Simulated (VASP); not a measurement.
# CdS (F-43m) in VASP: relaxation of cell and atoms with LDA

Aim: the relaxation of cell and atoms of CdS with LDA.

Everything below comes from runs of VASP 6.6.1. Logs are shortened: lines on timing, memory, paths and dates and some standing lists are left out, and cuts for length are marked.

## (1) The cell of the first run

It takes space group F-43m (No. 216, cubic). The conventional cell has a = 5.886 Å, b = 5.886 Å, c = 5.886 Å, α = 90.00°, β = 90.00°, γ = 90.00°. Within 3.4 Å of Cd (site symmetry -43m) lie 4 S at 2.55 Å. Within 3.4 Å of S (site symmetry -43m) lie 4 Cd at 2.55 Å.

## (2) Relaxation of cell and atoms, LDA

INCAR reads:

```
PREC = Accurate ; ENCUT = 500
EDIFF = 1E-7 ; ISMEAR = 0
SIGMA = 0.02 ; LREAL = F
LASPH = T ; NELM = 120
ALGO = Normal ; ISIF = 3
LWAVE = F ; LCHARG = F
GGA = CA ; IBRION = 2
NSW = 100 ; EDIFFG = -0.002
GGA_COMPAT = F ; NELMIN = 4
```

KPOINTS reads:

```
regular mesh
0
Gamma
  8 8 8
```

POSCAR reads:

```
CdS
1.0
    0.0000000000      2.9429534600      2.9429534600
    2.9429534600      0.0000000000      2.9429534600
    2.9429534600      2.9429534600      0.0000000000
Cd S
1 1
Direct
    0.0000000000      0.0000000000      0.0000000000
    0.2500000000      0.2500000000      0.2500000000
```

Potentials or basis: VASP PAW LDA potentials, release 64 (Cd, S).

The run is started by

```console
> cat potpaw_LDA.64/Cd/POTCAR potpaw_LDA.64/S/POTCAR > POTCAR
> mpirun -np 1 vasp_std > vasp.out
```

OUTCAR:

```text
PREC = Accurate
   ENCUT = 500
   EDIFF = 1E-7
   ISMEAR = 0
   LREAL = F
   LASPH = T
   NELM = 120
   ISIF = 3
   GGA = CA
   IBRION = 2
   NSW = 100
   EDIFFG = -0.002
   NELMIN = 4

 ion  position               nearest neighbor table
   1  0.000  0.000  0.000-   2 2.55   2 2.55   2 2.55   2 2.55
   2  0.250  0.250  0.250-   1 2.55   1 2.55   1 2.55   1 2.55

  LATTYP: Found a face centered cubic cell.
 ALAT       =     5.8859069200

  Lattice vectors:

 A1 = (   0.0000000000,   2.9429534600,   2.9429534600)
 A2 = (   2.9429534600,   0.0000000000,   2.9429534600)
 A3 = (   2.9429534600,   2.9429534600,   0.0000000000)

Analysis of symmetry for initial positions (statically):
=====================================================================
 Subroutine PRICEL returns:
 Original cell was already a primitive cell.

 Routine SETGRP: Setting up the symmetry group for a
 face centered cubic supercell.

 Subroutine GETGRP returns: Found 24 space group operations
 (whereof 24 operations were pure point group operations)
 out of a pool of 48 trial point group operations.

The static configuration has the point symmetry T_d .

Analysis of symmetry for dynamics (positions and initial velocities):
=====================================================================
 Subroutine PRICEL returns:
 Original cell was already a primitive cell.

 Routine SETGRP: Setting up the symmetry group for a
 face centered cubic supercell.

 Subroutine GETGRP returns: Found 24 space group operations
 (whereof 24 operations were pure point group operations)
 out of a pool of 48 trial point group operations.

The dynamic configuration has the point symmetry T_d .

 Subroutine INISYM returns: Found 24 space group operations
 (whereof 24 operations are pure point group operations),
 and found     1 'primitive' translations

----------------------------------------------------------------------------------------

                                     Primitive cell

  volume of cell :      50.9777

  direct lattice vectors                    reciprocal lattice vectors
     0.000000000  2.942953460  2.942953460    -0.169897352  0.169897352  0.169897352
     2.942953460  0.000000000  2.942953460     0.169897352 -0.169897352  0.169897352
     2.942953460  2.942953460  0.000000000     0.169897352  0.169897352 -0.169897352

  length of vectors
     4.161964697  4.161964697  4.161964697     0.294270846  0.294270846  0.294270846

  position of ions in fractional coordinates (direct lattice)
     0.000000000  0.000000000  0.000000000
     0.250000000  0.250000000  0.250000000

  ion indices of the primitive-cell ions
   primitive index   ion index
                 1           1
                 2           2

----------------------------------------------------------------------------------------

 KPOINTS: regular mesh

Automatic generation of k-mesh.
 Grid dimensions read from file:
 generate k-points for:    8    8    8

 Generating k-lattice:

  Cartesian coordinates                     Fractional coordinates (reciprocal lattice)
    -0.021237169  0.021237169  0.021237169     0.125000000  0.000000000  0.000000000
     0.021237169 -0.021237169  0.021237169     0.000000000  0.125000000  0.000000000
     0.021237169  0.021237169 -0.021237169     0.000000000  0.000000000  0.125000000

  Length of vectors
     0.036783856  0.036783856  0.036783856

  Shift w.r.t. Gamma in fractional coordinates (k-lattice)
     0.000000000  0.000000000  0.000000000

 Subroutine IBZKPT returns following result:
 ===========================================

 Found     29 irreducible k-points:

 Following reciprocal coordinates:
            Coordinates               Weight
  0.000000  0.000000  0.000000      1.000000
  0.125000  0.000000  0.000000      8.000000
  0.250000  0.000000  0.000000      8.000000
  0.375000  0.000000  0.000000      8.000000
  0.500000  0.000000  0.000000      4.000000
  0.125000  0.125000  0.000000      6.000000
[... 16 lines left out ...]
  0.500000  0.250000  0.125000     48.000000
 -0.375000  0.250000  0.125000     24.000000
 [... further k-points ...]
   k-points           NKPTS =     29   k-points in BZ     NKDIM =     29   number of bands    NBANDS=     13
   number of dos      NEDOS =    301   number of ions     NIONS =      2
   total plane-waves  NPLWV =  27000
   dimension x,y,z NGX =    30 NGY =   30 NGZ =   30
   dimension x,y,z NGXF=    60 NGYF=   60 NGZF=   60
   ions per type =               1   1
   NGX,Y,Z   is equivalent  to a cutoff of  11.98, 11.98, 11.98 a.u.
   NGXF,Y,Z  is equivalent  to a cutoff of  23.97, 23.97, 23.97 a.u.
 SYSTEM =  unknown system
   PREC   = accura    normal or accurate (medium, high low for compatibility)
   ISTART =      0    job   : 0-new  1-cont  2-samecut
   ICHARG =      2    charge: 1-file 2-atom 10-const
   ISPIN  =      1    spin polarized calculation?
   LNONCOLLINEAR =      F non collinear calculations
   LSORBIT =      F    spin-orbit coupling
   LASPH  =      T    aspherical Exc in radial PAW
   ENCUT  =  500.0 eV  36.75 Ry    6.06 a.u.   7.59  7.59  7.59*2*pi/ulx,y,z
   NELM   =    120;   NELMIN=  4; NELMDL= -5     # of ELM steps
   EDIFF  = 0.1E-06   stopping-criterion for ELM
   LREAL  =      F    real-space projection
   EDIFFG = -.2E-02   stopping-criterion for IOM
   NSW    =    100    number of steps for IOM
   IBRION =      2    ionic relax: 0-MD 1-quasi-New 2-CG
   NFREE  =      1    steps in history (QN), initial steepest desc. (CG)
   ISIF   =      3    stress and relaxation
   ISYM   =      2    0-nonsym 1-usesym 2-fastsym
   POTIM  = 0.5000    time-step for ionic-motion
   TEBEG  =    0.0;   TEEND  =   0.0 temperature during run
   PSTRESS=    0.0 pullay stress
   NELECT =      18.0000    total number of electrons
   NUPDOWN=      -1.0000    fix difference up-down
   EMIN   =  10.00;   EMAX   =-10.00  energy-range for DOS
   EFERMI =   0.00;   METHOD = LEGACY
   ISMEAR =     0;   SIGMA  =   0.02  broadening in eV -4-tet -1-fermi 0-gaus
   EFERMI_NEDOS =   21; number of points for ismear=-14 and -15
   IALGO  =     38    algorithm
   IMIX   =      4    mixing-type and parameters
     AMIX     =   0.40;   BMIX     =  1.00
     AMIX_MAG =   1.60;   BMIX_MAG =  1.00
  volume/ion in A,a.u.               =      25.49       172.01
  Fermi-wavevector in a.u.,A,eV,Ry     =   1.157104  2.186609 18.216690  1.338889
  Thomas-Fermi vector in A             =   2.293718
   LORBIT       =      0    0 simple, 1 ext, 2 COOP (PROOUT), +10 PAW based schemes
   GGA     = CA    functional components
   LHFCALC =     F    Hartree Fock is set to
   AEXX    =    0.0000 exact exchange contribution
   IVDW    =     0    specifies the selected vdW correction
   LEPSILON=     F    determine dielectric tensor
   LRPA    =     F    only Hartree local field effects (RPA)
 conjugate gradient relaxation of ions
 non-spin polarized calculation
 Gauss-broadening in eV      SIGMA  =   0.02
  energy-cutoff  :      500.00
  volume of cell :       50.98
 maximum number of plane-waves:      1311
   NGX = 15   NGY = 15   NGZ = 15

--------------------------------------- Ionic step        1  -------------------------------------------

 number of electron      17.9999992 magnetization

 Free energy of the ion-electron system (eV)
  ---------------------------------------------------
  ext. energy  EPLUGINS =         0.00000000
  ---------------------------------------------------
  free energy    TOTEN  =        -7.37448898 eV

  energy without entropy =       -7.37448898  energy(sigma->0) =       -7.37448898

------------------------ aborting loop because EDIFF is reached ----------------------------------------

  FORCE on cell =-STRESS in cart. coord.  units (eV):
  Direction    XX          YY          ZZ          XY          YZ          ZX
  --------------------------------------------------------------------------------------
  -------------------------------------------------------------------------------------
  Total       -1.1076863     -1.1076863     -1.1076863      0.0000000      0.0000000      0.0000000
  in kB      -34.8134613    -34.8134613    -34.8134613      0.0000000      0.0000000      0.0000000
  external PRESSURE =     -34.8134613 kB  Pullay stress =       0.0000000 kB

 VOLUME and BASIS-vectors are now :
 -----------------------------------------------------------------------------
  energy-cutoff  :      500.00
  volume of cell :       50.98
      direct lattice vectors                 reciprocal lattice vectors
     0.000000000  2.942953460  2.942953460    -0.169897352  0.169897352  0.169897352
     2.942953460  0.000000000  2.942953460     0.169897352 -0.169897352  0.169897352
     2.942953460  2.942953460  0.000000000     0.169897352  0.169897352 -0.169897352
[... 37 lines left out ...]
 POSITION                                       TOTAL-FORCE (eV/Angst)
 -----------------------------------------------------------------------------------
      0.00000      0.00000      0.00000        -0.000000     -0.000000     -0.000000
      1.43216      1.43216      1.43216         0.000000      0.000000      0.000000
 -----------------------------------------------------------------------------------
    total drift:                               -0.000000     -0.000000     -0.000000

  FREE ENERGIE OF THE ION-ELECTRON SYSTEM (eV)
  ---------------------------------------------------
  free  energy   TOTEN  =        -7.4025278574 eV

  energy  without entropy=       -7.4025278574  energy(sigma->0) =       -7.40252786

--------------------------------------- Ionic step        3  -------------------------------------------

 number of electron      18.0000008 magnetization

 Free energy of the ion-electron system (eV)
  ---------------------------------------------------
  ext. energy  EPLUGINS =         0.00000000
  ---------------------------------------------------
  free energy    TOTEN  =        -7.40782513 eV

  energy without entropy =       -7.40782513  energy(sigma->0) =       -7.40782513

 E-fermi :   1.5343     XC(G=0):  -9.7303

 val. band max:        1.4097274424   @ k =   0.0000   0.0000   0.0000
 cond. band min:       2.3700536219   @ k =   0.0000   0.0000   0.0000
 fundamental gap:      0.9603261795
 Fermi energy:         1.5343172820

 k-point     1 :       0.0000    0.0000    0.0000
  band No.  band energies     occupation
      1     -11.1481      2.00000
      2      -6.4939      2.00000
      3      -6.4939      2.00000
      4      -6.4939      2.00000
      5      -5.9648      2.00000
      6      -5.9648      2.00000
      7       1.4097      2.00000
      8       1.4097      2.00000
      9       1.4097      2.00000
     10       2.3701      0.00000
     11       7.7620      0.00000
     12       7.7620      0.00000
     13       7.7620      0.00000

 k-point     2 :       0.1250    0.0000    0.0000
  band No.  band energies     occupation
      1     -11.0791      2.00000
      2      -6.4692      2.00000
      3      -6.4692      2.00000
      4      -6.4410      2.00000
      5      -5.9663      2.00000
      6      -5.9663      2.00000
      7       0.3007      2.00000
      8       1.2761      2.00000
      9       1.2761      2.00000
     10       3.2614      0.00000
     11       7.5002      0.00000
[... 339 lines left out ...]
 k-point    24 :      -0.3750    0.2500    0.1250
  band No.  band energies     occupation
      1     -10.6021      2.00000
      2      -6.3180      2.00000
      3      -6.2730      2.00000
      4      -5.9980      2.00000
      5      -5.9362      2.00000
      6      -5.4226      2.00000
      7      -2.9913      2.00000
      8      -0.6887      2.00000
      9       0.0821      2.00000
     10       5.6943      0.00000
     11       7.0086      0.00000
     12       8.5080      0.00000
     13       9.6540      0.00000

 [... further k-points ...]

------------------------ aborting loop because EDIFF is reached ----------------------------------------

  FORCE on cell =-STRESS in cart. coord.  units (eV):
  Direction    XX          YY          ZZ          XY          YZ          ZX
  --------------------------------------------------------------------------------------
  -------------------------------------------------------------------------------------
  Total       -0.0001410     -0.0001410     -0.0001410     -0.0000000      0.0000000     -0.0000000
  in kB       -0.0047001     -0.0047001     -0.0047001     -0.0000000      0.0000000     -0.0000000
  external PRESSURE =      -0.0047001 kB  Pullay stress =       0.0000000 kB

 VOLUME and BASIS-vectors are now :
 -----------------------------------------------------------------------------
  energy-cutoff  :      500.00
  volume of cell :       48.07
      direct lattice vectors                 reciprocal lattice vectors
    -0.000000000  2.885944999  2.885944999    -0.173253475  0.173253475  0.173253475
     2.885944999  0.000000000  2.885944999     0.173253475 -0.173253475  0.173253475
     2.885944999  2.885944999 -0.000000000     0.173253475  0.173253475 -0.173253475

 POSITION                                       TOTAL-FORCE (eV/Angst)
 -----------------------------------------------------------------------------------
      0.00000      0.00000      0.00000         0.000000      0.000000      0.000000
      1.44297      1.44297      1.44297        -0.000000     -0.000000     -0.000000
 -----------------------------------------------------------------------------------
    total drift:                               -0.000000     -0.000000     -0.000000

  FREE ENERGIE OF THE ION-ELECTRON SYSTEM (eV)
  ---------------------------------------------------
  free  energy   TOTEN  =        -7.4078251298 eV

  energy  without entropy=       -7.4078251298  energy(sigma->0) =       -7.40782513

 reached required accuracy - stopping structural energy minimisation
```

Run time: 39 s. Hardware: 1 thread of Intel Xeon 8481C, shared host; peak memory 0.16 GiB.

What came out:

```
Free energy                           : -7.4078 eV
Relaxed volume                        : 24.04 Å³/atom
Relaxed cell                          : a = 4.081 Å, b = 4.081 Å, c = 4.081 Å, α = 60.00°, β = 60.00°, γ = 60.00°
Space group after relaxing (to 0.1 Å) : F-43m (No. 216)
Energy gained by relaxing             : 16.7 meV/atom
Ionic steps                           : 3
Pressure after relaxing               : 0.0 GPa
Band gap on the k mesh                : 0.96 eV
```

The path:
```tsv
step	energy change (eV)	largest force (eV/Å)	pressure (GPa)	volume (Å³)
1	0.0000	0.0000	-3.48	50.98
2	-0.0280	0.0000	1.63	47.00
3	-0.0333	0.0000	0.00	48.07
```

Final structure:
```
CELL_PARAMETERS angstrom
0.00000 2.88594 2.88594
2.88594 0.00000 2.88594
2.88594 2.88594 0.00000
ATOMIC_POSITIONS crystal
Cd 0.00000 0.00000 0.00000
S 0.25000 0.25000 0.25000
```
